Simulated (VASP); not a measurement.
**Mg: electric field gradients with PBEsol**

The system is Mg.

```
Mg
1.0
    -1.52079    1.47650    1.47650
     1.47650   -1.52079    1.47650
     1.47650    1.47650   -1.52079
Mg
1
Direct
  0.00000 0.00000 0.00000
```

This cell differs from its parent crystal: equal xy, yz and zx shear strains of -3 %.

```yaml
Program: VASP 6.6.1
Task: electric field gradients
Functional: PBEsol
Potentials_or_basis: VASP PAW PBE potentials, release 64 (Mg)
Cutoff: 520 eV
k_mesh: 16 × 16 × 16
Occupations: fermi-dirac, width 0.05 eV
Spin: no spin polarisation
Dipole_correction: no
Further_INCAR_settings: ALGO = Normal; EDIFF = 1e-08; NBANDS = 7
```

```
Pressure                                : 61.7 GPa
Band gap on the k mesh                  : zero (bands 1 and 2 overlap by 5.07 eV)
Largest electric field gradient by atom : Mg -1.7 V/Å²
```

Stress tensor (GPa, compression positive):
```
61.73  4.12  4.12
 4.12 61.73  4.12
 4.12  4.12 61.73
```

Levels at points of the mesh, in eV from the Fermi level:
| k point | band 1 | band 2 | band 3 | band 4 | band 5 |
| --- | --- | --- | --- | --- | --- |
| (0.00, 0.00, 0.00) | -9.82 | 17.02 | 17.34 | 17.34 | 20.56 |
| (0.50, 0.00, 0.00) | -2.07 | -0.67 | 10.74 | 14.46 | 14.82 |
| (0.50, 0.50, 0.00) | -2.53 | -1.14 | 10.90 | 14.08 | 16.26 |
| (0.50, 0.50, 0.50) | 3.93 | 3.93 | 6.08 | 6.25 | 6.25 |

Electric field gradients, principal values (V/Å²):
```csv
atom,least,middle,greatest (by size)
1 Mg,0.859,0.859,-1.717
```

It took 25 s on 1 thread of Intel(R) Xeon(R) Processor (Emerald Rapids), on a shared host, peak memory 0.16 GiB.

Caveat: the cell differs from its parent crystal (equal xy, yz and zx shear strains of -3 %); the cell stands under pressure; without QUAD_EFG the Cq values of the log hold for a quadrupole moment of 1 mb, not for the nuclei; the PAW data sets were made with another functional, which shifts forces and pressure a little.
